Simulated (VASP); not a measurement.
Co: single point with PBE

The system is Co.

```
Co
1.0
     2.45458    0.00000    0.00000
    -1.22729    2.12573    0.00000
     0.00000    0.00000    3.95864
Co
2
Direct
  0.33333 0.66667 0.25000
  0.66667 0.33333 0.75000
```

```json
{"Program": "VASP 6.6.1", "Task": "single point", "Functional": "PBE", "Potentials or basis": "VASP PAW PBE potentials, release 64 (Co)", "Cutoff": "520 eV", "k mesh": "21 × 21 × 10", "Occupations": "gaussian, width 0.1 eV", "Spin": "no spin polarisation"}
```

```json
{
 "Pressure": "-0.7 GPa",
 "Band gap on the k mesh": "zero (band 9 reaches 11.28 eV, above the bottom of band 10 at 9.71 eV)"
}
```

Stress tensor (GPa, compression positive):
```
-0.67  0.00  0.00
 0.00 -0.67  0.00
 0.00  0.00 -0.76
```

Levels at points of the mesh, in eV from the Fermi level:
| k point | band 6 | band 7 | band 8 | band 9 | band 10 | band 11 | band 12 | band 13 |
| --- | --- | --- | --- | --- | --- | --- | --- | --- |
| (0.00, 0.00, 0.00) | -1.53 | -1.53 | -1.16 | -1.16 | -0.06 | 0.09 | 0.09 | 7.31 |
| (0.00, 0.00, 0.50) | -1.98 | -1.98 | -1.98 | -0.25 | -0.25 | -0.25 | -0.25 | 15.88 |

Wall time 87 s on 1 thread of Intel(R) Xeon(R) Platinum 8259CL CPU @ 2.50GHz (Skylake/Cascade Lake), with other jobs on the host, peak memory 0.19 GiB.

Caveat: the run has no spin polarisation. Spin polarisation is off, so any magnetic state and its effect on volume and gap are missing.
